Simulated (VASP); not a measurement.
# Cr (I4/mmm) in VASP: a series of runs

Runs on Cr. Level: PBE. Tasks: single point.

Program: VASP 6.6.1. These are calculated values, not measurements. Logs are shortened: lines on timing, memory, paths and dates and some standing lists are left out, and cuts for length are marked.

### 1 The cell of the first run

Symmetry: I4/mmm, No. 139, tetragonal system. The conventional cell has a = 2.905 Å, b = 2.905 Å, c = 2.817 Å, α = 90.00°, β = 90.00°, γ = 90.00°. Cr (site symmetry 4/mmm) has 14 Cr at 2.49 to 2.90 Å within 3.3 Å.

### 2 Single point, PBE (biaxial strain in the a-b plane: +2.0 %, then relaxed in part)

Contents of INCAR:

```
SYSTEM = Cr
PREC = Accurate
ENCUT = 520
EDIFF = 1E-6
ISMEAR = 0
SIGMA = 0.1
LREAL = .FALSE.
LASPH = .TRUE.
NELM = 80
ALGO = Fast
ISIF = 2
LWAVE = .FALSE.
LCHARG = .FALSE.
GGA = PE
NBANDS = 19
```

Contents of KPOINTS:

```
Automatic mesh
0
G
  18 18 18
  0 0 0
```

Contents of POSCAR:

```
Cr
1.0
    2.9047866166      0.0000000000      0.0000000000
    0.0000000000      2.9047866166      0.0000000000
    0.0000000000      0.0000000000      2.8167709259
Cr
2
Direct
    0.0000000000      0.0000000000      0.0000000000
    0.5000000000      0.5000000000      0.5000000000
```

Potentials or basis: VASP PAW PBE potentials, release 64 (Cr_pv).

Run with:

```sh
cat potpaw_PBE.64/Cr_pv/POTCAR > POTCAR
mpirun -np 1 vasp_std > vasp.out
```

OUTCAR:

```text
SYSTEM = Cr
   PREC = Accurate
   ENCUT = 520
   EDIFF = 1E-6
   ISMEAR = 0
   LREAL = .FALSE.
   LASPH = .TRUE.
   NELM = 80
   ISIF = 2
   GGA = PE

 ion  position               nearest neighbor table
   1  0.000  0.000  0.000-   2 2.49   2 2.49   2 2.49   2 2.49   2 2.49   2 2.49   2 2.49   2 2.49

   2  0.500  0.500  0.500-   1 2.49   1 2.49   1 2.49   1 2.49   1 2.49   1 2.49   1 2.49   1 2.49

  LATTYP: Found a simple tetragonal cell.
 ALAT       =     2.9047866166
 C/A-ratio  =     0.9696997741

  Lattice vectors:

 A1 = (   2.9047866166,   0.0000000000,   0.0000000000)
 A2 = (   0.0000000000,   2.9047866166,   0.0000000000)
 A3 = (   0.0000000000,   0.0000000000,   2.8167709259)

Analysis of symmetry for initial positions (statically):
=====================================================================
 Subroutine PRICEL returns following result:

  LATTYP: Found a body centered tetragonal cell.
 ALAT       =     2.9047866166
 C/A-ratio  =     0.9696997741

  Lattice vectors:

 A1 = (  -1.4523933083,  -1.4523933083,  -1.4083854629)
 A2 = (   1.4523933083,   1.4523933083,  -1.4083854630)
 A3 = (   1.4523933083,  -1.4523933083,   1.4083854629)

   2 primitive cells build up your supercell.

 Routine SETGRP: Setting up the symmetry group for a
 simple tetragonal supercell.

 Subroutine GETGRP returns: Found 16 space group operations
 (whereof 16 operations were pure point group operations)
 out of a pool of 16 trial point group operations.

The static configuration has the point symmetry D_4h.

Analysis of symmetry for dynamics (positions and initial velocities):
=====================================================================
 Subroutine PRICEL returns following result:

  LATTYP: Found a body centered tetragonal cell.
 ALAT       =     2.9047866166
 C/A-ratio  =     0.9696997741

  Lattice vectors:

 A1 = (  -1.4523933083,  -1.4523933083,  -1.4083854629)
 A2 = (   1.4523933083,   1.4523933083,  -1.4083854630)
 A3 = (   1.4523933083,  -1.4523933083,   1.4083854629)

   2 primitive cells build up your supercell.

 Routine SETGRP: Setting up the symmetry group for a
 simple tetragonal supercell.

 Subroutine GETGRP returns: Found 16 space group operations
 (whereof 16 operations were pure point group operations)
 out of a pool of 16 trial point group operations.

The dynamic configuration has the point symmetry D_4h.

 Subroutine INISYM returns: Found 16 space group operations
 (whereof 16 operations are pure point group operations),
 and found     2 'primitive' translations

----------------------------------------------------------------------------------------

                                     Primitive cell

  volume of cell :      11.8837

  direct lattice vectors                    reciprocal lattice vectors
    -1.452393308 -1.452393308 -1.408385463     0.000000000 -0.344259366 -0.355016445
     1.452393308  1.452393308 -1.408385463     0.344259366  0.000000000 -0.355016445
     1.452393308 -1.452393308  1.408385463     0.344259366 -0.344259366  0.000000000

  length of vectors
     2.490470288  2.490470288  2.490470288     0.494521170  0.494521170  0.486856265

  position of ions in fractional coordinates (direct lattice)
     0.000000000  0.000000000  0.000000000

  ion indices of the primitive-cell ions
   primitive index   ion index
                 1           1

----------------------------------------------------------------------------------------

 KPOINTS: Automatic mesh

Automatic generation of k-mesh.
 Grid dimensions read from file:
 generate k-points for:   18   18   18

 Generating k-lattice:

  Cartesian coordinates                     Fractional coordinates (reciprocal lattice)
     0.019125520  0.000000000  0.000000000     0.055555556  0.000000000  0.000000000
     0.000000000  0.019125520  0.000000000     0.000000000  0.055555556  0.000000000
     0.000000000  0.000000000  0.019723136     0.000000000  0.000000000  0.055555556

  Length of vectors
     0.019125520  0.019125520  0.019723136

  Shift w.r.t. Gamma in fractional coordinates (k-lattice)
     0.000000000  0.000000000  0.000000000

 Subroutine IBZKPT returns following result:
 ===========================================

 Found    550 irreducible k-points:

 Following reciprocal coordinates:
            Coordinates               Weight
  0.000000  0.000000  0.000000      1.000000
  0.055556  0.000000  0.000000      4.000000
  0.111111  0.000000  0.000000      4.000000
  0.166667  0.000000  0.000000      4.000000
  0.222222  0.000000  0.000000      4.000000
  0.277778  0.000000  0.000000      4.000000
[... 16 lines left out ...]
  0.277778  0.111111  0.000000      8.000000
  0.333333  0.111111  0.000000      8.000000
 [... further k-points ...]
   k-points           NKPTS =    550   k-points in BZ     NKDIM =    550   number of bands    NBANDS=     19
   number of dos      NEDOS =    301   number of ions     NIONS =      2
   total plane-waves  NPLWV =  13824
   dimension x,y,z NGX =    24 NGY =   24 NGZ =   24
   dimension x,y,z NGXF=    48 NGYF=   48 NGZF=   48
   ions per type =               2
   NGX,Y,Z   is equivalent  to a cutoff of  13.74, 13.74, 14.16 a.u.
   NGXF,Y,Z  is equivalent  to a cutoff of  27.47, 27.47, 28.33 a.u.
 SYSTEM =  Cr
   PREC   = accura    normal or accurate (medium, high low for compatibility)
   ISTART =      0    job   : 0-new  1-cont  2-samecut
   ICHARG =      2    charge: 1-file 2-atom 10-const
   ISPIN  =      1    spin polarized calculation?
   LNONCOLLINEAR =      F non collinear calculations
   LSORBIT =      F    spin-orbit coupling
   LASPH  =      T    aspherical Exc in radial PAW
   ENCUT  =  520.0 eV  38.22 Ry    6.18 a.u.   5.40  5.40  5.24*2*pi/ulx,y,z
   NELM   =     80;   NELMIN=  2; NELMDL= -5     # of ELM steps
   EDIFF  = 0.1E-05   stopping-criterion for ELM
   LREAL  =      F    real-space projection
[... 7 lines left out ...]
   TEBEG  =    0.0;   TEEND  =   0.0 temperature during run
   PSTRESS=    0.0 pullay stress
   NELECT =      24.0000    total number of electrons
   NUPDOWN=      -1.0000    fix difference up-down
   EMIN   =  10.00;   EMAX   =-10.00  energy-range for DOS
   EFERMI =   0.00;   METHOD = LEGACY
   ISMEAR =     0;   SIGMA  =   0.10  broadening in eV -4-tet -1-fermi 0-gaus
   EFERMI_NEDOS =   21; number of points for ismear=-14 and -15
   IALGO  =     68    algorithm
   IMIX   =      4    mixing-type and parameters
     AMIX     =   0.40;   BMIX     =  1.00
     AMIX_MAG =   1.60;   BMIX_MAG =  1.00
  volume/ion in A,a.u.               =      11.88        80.19
  Fermi-wavevector in a.u.,A,eV,Ry     =   1.642424  3.103731 36.702479  2.697556
  Thomas-Fermi vector in A             =   2.732729
   LORBIT       =      0    0 simple, 1 ext, 2 COOP (PROOUT), +10 PAW based schemes
   GGA     = PE    functional components
   LHFCALC =     F    Hartree Fock is set to
   AEXX    =    0.0000 exact exchange contribution
   IVDW    =     0    specifies the selected vdW correction
   LEPSILON=     F    determine dielectric tensor
   LRPA    =     F    only Hartree local field effects (RPA)
 non-spin polarized calculation
 RMM-DIIS sequential band-by-band and
 Gauss-broadening in eV      SIGMA  =   0.10
  energy-cutoff  :      520.00
  volume of cell :       23.77
 maximum number of plane-waves:       659
 NGX is ok and might be reduce to    24
   NGX = 11   NGY = 11   NGZ = 11

 number of electron      23.9999996 magnetization

 Free energy of the ion-electron system (eV)
  ---------------------------------------------------
  ext. energy  EPLUGINS =         0.00000000
  ---------------------------------------------------
  free energy    TOTEN  =       -19.00286628 eV

  energy without entropy =      -18.99530230  energy(sigma->0) =      -18.99908429

 E-fermi :  10.5835     XC(G=0): -13.5097

 val. band max:       10.5829280711   @ k =   0.2222   0.1111   0.0556
 cond. band min:      10.5859036575   @ k =   0.1111   0.0000   0.2778
 fundamental gap:      0.0029755864
 Fermi energy:        10.5835039716

 k-point     1 :       0.0000    0.0000    0.0000
  band No.  band energies     occupation
      1     -32.7905      2.00000
      2     -32.7905      2.00000
      3     -32.7254      2.00000
      4     -32.1981      2.00000
      5     -32.1981      2.00000
      6     -32.1829      2.00000
[... 11 lines left out ...]
     18      20.5554      0.00000
     19      20.5565      0.00000

 k-point     2 :       0.0556    0.0000    0.0000
  band No.  band energies     occupation
      1     -32.7903      2.00000
      2     -32.7858      2.00000
      3     -32.7211      2.00000
      4     -32.2070      2.00000
      5     -32.2024      2.00000
      6     -32.1868      2.00000
[... 11 lines left out ...]
     18      20.2252      0.00000
     19      20.7111      0.00000

 k-point     3 :       0.1111    0.0000    0.0000
  band No.  band energies     occupation
      1     -32.7889      2.00000
      2     -32.7719      2.00000
      3     -32.7082      2.00000
      4     -32.2330      2.00000
      5     -32.2151      2.00000
      6     -32.1983      2.00000
[... 11 lines left out ...]
     18      19.3844      0.00000
     19      21.1519      0.00000

 k-point     4 :       0.1667    0.0000    0.0000
  band No.  band energies     occupation
      1     -32.7856      2.00000
      2     -32.7491      2.00000
      3     -32.6873      2.00000
      4     -32.2741      2.00000
      5     -32.2359      2.00000
      6     -32.2173      2.00000
[... 11 lines left out ...]
     18      17.6570      0.00000
     19      18.2931      0.00000

 k-point     5 :       0.2222    0.0000    0.0000
  band No.  band energies     occupation
      1     -32.7786      2.00000
      2     -32.7183      2.00000
      3     -32.6589      2.00000
      4     -32.3271      2.00000
      5     -32.2642      2.00000
      6     -32.2431      2.00000
[... 11 lines left out ...]
     18      17.1148      0.00000
     19      17.6653      0.00000

 k-point     6 :       0.2778    0.0000    0.0000
  band No.  band energies     occupation
      1     -32.7663      2.00000
      2     -32.6805      2.00000
      3     -32.6241      2.00000
      4     -32.3883      2.00000
      5     -32.2994      2.00000
      6     -32.2752      2.00000
[... 11 lines left out ...]
     18      15.9767      0.00000
     19      17.6620      0.00000

 k-point     7 :       0.3333    0.0000    0.0000
  band No.  band energies     occupation
      1     -32.7469      2.00000
      2     -32.6370      2.00000
      3     -32.5841      2.00000
      4     -32.4534      2.00000
      5     -32.3405      2.00000
      6     -32.3126      2.00000
[... 11 lines left out ...]
     18      14.9357      0.00000
     19      17.6613      0.00000

 k-point     8 :       0.3889    0.0000    0.0000
  band No.  band energies     occupation
      1     -32.7189      2.00000
      2     -32.5892      2.00000
      3     -32.5402      2.00000
      4     -32.5185      2.00000
      5     -32.3864      2.00000
      6     -32.3545      2.00000
[... 256 lines left out ...]
 k-point    20 :       0.1111    0.1111    0.0000
  band No.  band energies     occupation
      1     -32.8198      2.00000
      2     -32.7225      2.00000
      3     -32.6919      2.00000
      4     -32.3001      2.00000
      5     -32.2127      2.00000
      6     -32.1972      2.00000
[... 11 lines left out ...]
     18      19.5423      0.00000
     19      20.2989      0.00000

 k-point    21 :       0.1667    0.1111    0.0000
  band No.  band energies     occupation
      1     -32.8310      2.00000
      2     -32.6874      2.00000
      3     -32.6721      2.00000
      4     -32.3536      2.00000
      5     -32.2304      2.00000
      6     -32.2024      2.00000
[... 11 lines left out ...]
     18      18.6340      0.00000
     19      20.6737      0.00000

 k-point    22 :       0.2222    0.1111    0.0000
  band No.  band energies     occupation
      1     -32.8361      2.00000
      2     -32.6477      2.00000
      3     -32.6452      2.00000
      4     -32.4151      2.00000
      5     -32.2544      2.00000
      6     -32.2181      2.00000
[... 11 lines left out ...]
     18      17.4569      0.00000
     19      17.6634      0.00000

 k-point    23 :       0.2778    0.1111    0.0000
  band No.  band energies     occupation
      1     -32.8336      2.00000
      2     -32.6124      2.00000
      3     -32.6040      2.00000
      4     -32.4815      2.00000
      5     -32.2844      2.00000
      6     -32.2431      2.00000
[... 11 lines left out ...]
     18      16.2881      0.00000
     19      17.6613      0.00000

 k-point    24 :       0.3333    0.1111    0.0000
  band No.  band energies     occupation
      1     -32.8223      2.00000
      2     -32.5746      2.00000
      3     -32.5570      2.00000
      4     -32.5490      2.00000
      5     -32.3194      2.00000
      6     -32.2760      2.00000
[... 11 lines left out ...]
     18      15.1992      0.00000
     19      17.6609      0.00000

 [... further k-points ...]

------------------------ aborting loop because EDIFF is reached ----------------------------------------

  FORCE on cell =-STRESS in cart. coord.  units (eV):
  Direction    XX          YY          ZZ          XY          YZ          ZX
  --------------------------------------------------------------------------------------
  -------------------------------------------------------------------------------------
  Total       -1.5651991     -1.5651991     -0.0764879      0.0000000      0.0000000     -0.0000000
  in kB     -105.5115933   -105.5115933     -5.1561265      0.0000000      0.0000000     -0.0000000
  external PRESSURE =     -72.0597710 kB  Pullay stress =       0.0000000 kB

 VOLUME and BASIS-vectors are now :
 -----------------------------------------------------------------------------
  energy-cutoff  :      520.00
  volume of cell :       23.77
      direct lattice vectors                 reciprocal lattice vectors
     2.904786617  0.000000000  0.000000000     0.344259366  0.000000000  0.000000000
     0.000000000  2.904786617  0.000000000     0.000000000  0.344259366  0.000000000
     0.000000000  0.000000000  2.816770926     0.000000000  0.000000000  0.355016445

 POSITION                                       TOTAL-FORCE (eV/Angst)
 -----------------------------------------------------------------------------------
      0.00000      0.00000      0.00000         0.000000      0.000000     -0.000000
      1.45239      1.45239      1.40839        -0.000000     -0.000000      0.000000
 -----------------------------------------------------------------------------------
    total drift:                                0.000000      0.000000     -0.000000

  FREE ENERGIE OF THE ION-ELECTRON SYSTEM (eV)
  ---------------------------------------------------
  free  energy   TOTEN  =       -19.0028662810 eV

  energy  without entropy=      -18.9953022965  energy(sigma->0) =      -18.99908429
```

Wall time 7.7 min (1 thread of AMD EPYC, shared host); peak memory 0.27 GiB.

Results:

| Quantity | Value |
| --- | --- |
| Free energy | -19.0029 eV |
| Pressure | -7.2 GPa |
| Band gap on the k mesh | zero (bands 12 and 13 overlap by 1.62 eV) |

Stress tensor (GPa, compression positive):
```
-10.55   0.00   0.00
  0.00 -10.55   0.00
  0.00   0.00  -0.52
```

Levels at points of the mesh, in eV from the Fermi level:
```tsv
k point	band 10	band 11	band 12	band 13	band 14	band 15
(0.00, 0.00, 0.00)	-1.05	-0.80	-0.80	0.95	1.21	2.32
(0.50, 0.00, 0.00)	-1.76	-0.46	-0.46	-0.26	-0.26	0.68
(0.50, 0.50, 0.00)	-2.17	0.86	0.86	0.90	0.90	1.33
(0.00, 0.00, 0.50)	-1.67	-0.50	-0.50	-0.50	-0.50	0.58
(0.50, 0.00, 0.50)	-2.47	1.12	1.12	1.13	1.13	1.51
(0.50, 0.50, 0.50)	-2.31	-2.18	-2.18	1.40	1.40	1.54
```

Caveat: the cell differs from its parent crystal (biaxial strain in the a-b plane: +2.0 %, then relaxed in part); the stress differs along the axes, from -11 to -1 GPa; the run has no spin polarisation. Spin polarisation is off, so any magnetic state and its effect on volume and gap are missing.

(Continued in part 2 of 2.)
